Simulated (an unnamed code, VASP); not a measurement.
# ZrSeS in VASP and in the unnamed code

The input INCAR:

```
  PREC = Accurate
  ENCUT = 400
  EDIFF = 1E-6
  ISMEAR = 0
  SIGMA = 0.05
  LREAL = False
  LASPH = True
  NELM = 120
  ALGO = Normal
  ISIF = 2
  LWAVE = False
  LCHARG = False
  GGA = PE
  NBANDS = 19
  GGA_COMPAT = False
  NELMDL = -8
```

KPOINTS

```
Automatic mesh
0
Gamma
  24 24 1
```

POSCAR

```
ZrSeS
1.0
    3.7500238300      0.0000000000      0.0000000000
   -1.8750119200      3.2476159000      0.0000000000
    0.0000000000      0.0000000000     15.9972878900
Zr Se S
1 1 1
Direct
    0.6666666700      0.3333333300      0.5073132500
    0.3333333300      0.6666666700      0.4063188700
    0.0000000000      0.0000000000      0.5936811300
```

Input for the unnamed code:

```yaml
crystal:
  lattice:
    - [3.75002383, 0.0, 0.0]
    - [-1.87501192, 3.2476159, 0.0]
    - [0.0, 0.0, 15.99728789]
  atoms:
    - { symbol: Zr, position: [0.66666667, 0.33333333, 0.50731325] }
    - { symbol: Se, position: [0.33333333, 0.66666667, 0.40631887] }
    - { symbol: S, position: [0.0, 0.0, 0.59368113] }
basis:
  ecutwfc: 420
kpoints:
  mp_grid: { grid: [24, 24, 1] }
hamiltonian:
  xc: pbe
scf:
  occupations: { method: gaussian, width: 0.05 }
output:
  forces: true
  eigenvalues: true
  eigenstates:
    nscf_kmesh: { grid: [54, 54, 1] }
    top_band: c6
    de_dk: true
    localisation: true
checkpoint:
  write: ck
  compress: false
  write_wavefunctions: false
  write_every: 100000
```

Alike in both runs: task single point; functional PBE; k mesh 24 × 24 × 1; occupations gaussian, width 0.05 eV; no spin polarisation.

```csv
,VASP,unnamed code
version,VASP 6.6.1,unnamed code
potentials or method,"VASP PAW PBE potentials, release 64 (Zr_sv, Se, S), cutoff 400 eV","scalar-relativistic, plane waves, PAW"
valence electrons in the cell,24,34
```

The unnamed code gave:

| Item | Value |
| --- | --- |
| gap on the k mesh at the Fermi level (eV) | 0.81 |
| rms of the force components (eV/Å) | 0.075 |

Problem. What did VASP give for the same quantities?

Solution. gap on the k mesh at the Fermi level (eV): 0.81; rms of the force components (eV/Å): 0.082.

Atom by atom the forces differ by 0.007 eV/Å (rms over components). VASP's potentials hold 24 valence electrons a cell and the unnamed code's 34, so a difference there can come from the potentials and not from the codes.

Time and hardware:

- unnamed code: 127 s of wall time on 1 thread of an Arm Neoverse V1, started by `dft run input.yaml --threads 1 --pin off --max-ram 3072MiB --backend cpu --events-out ev --progress --plain --runs-dir out`.

Each run was timed once on a host shared with other jobs, which can slow it. A time includes anything else that the run computed. The unnamed code was a development build.
